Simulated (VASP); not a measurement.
A run of VASP 6.6.1 is set up as follows.

File INCAR:

```
PREC = Accurate
ENCUT = 520
EDIFF = 1E-7
ISMEAR = 0
SIGMA = 0.05
LREAL = F
LASPH = T
NELM = 150
ALGO = Normal
ISIF = 2
LWAVE = F
LCHARG = F
ISPIN = 2
MAGMOM = 3.79 3.79 3.79 3.79 0.35 0.35 0.35 0.35
LORBIT = 11
LMAXMIX = 4
GGA = PE
NBANDS = 42
```

Contents of KPOINTS:

```
Automatic mesh
0
Gamma
  1 1 11
```

File POSCAR:

```
FeO
1.0
   13.6000000000      0.0000000000      0.0000000000
    0.0000000000     11.5000000000      0.0000000000
    0.0000000000      0.0000000000      3.0467992886
Fe O
4 4
Direct
    0.5560073399      0.5936701060      0.0000000000
    0.4439926601      0.4063298940      0.5000000000
    0.6680220196      0.4063298940      0.5000000000
    0.3319779804      0.5936701060      0.0000000000
    0.6680220196      0.5936701060      0.5000000000
    0.3319779804      0.4063298940      0.0000000000
    0.5560073399      0.4063298940      0.0000000000
    0.4439926601      0.5936701060      0.5000000000
```

Potentials or basis: VASP PAW PBE potentials, release 64 (Fe, O).

Command:

```sh
$ cat potpaw_PBE.64/Fe/POTCAR potpaw_PBE.64/O/POTCAR > POTCAR
$ mpirun -np 1 vasp_std > vasp.out
```

Question: Estimate the net moment.

Answer: 16.65 μB per cell.

Question: Estimate the largest force.

Answer: 2.778 eV/Å.

Forces in eV/Å, atoms in the order of the input:
```
Fe   1.597 -0.879  0.000
Fe  -1.597  0.879  0.000
Fe  -1.333  2.437  0.000
Fe   1.333 -2.437  0.000
O   -1.917 -1.674  0.000
O    1.917  1.674  0.000
O    0.405 -0.524  0.000
O   -0.405  0.524  0.000
```

Caveat: the run started ferromagnetic, and an antiferromagnetic order may lie lower in energy.

The PBE single point behind this (8 atoms in its input) took 6.1 min (wall time) on one MPI rank of Intel Xeon 6975P-C (Granite Rapids). The host was shared with other jobs.
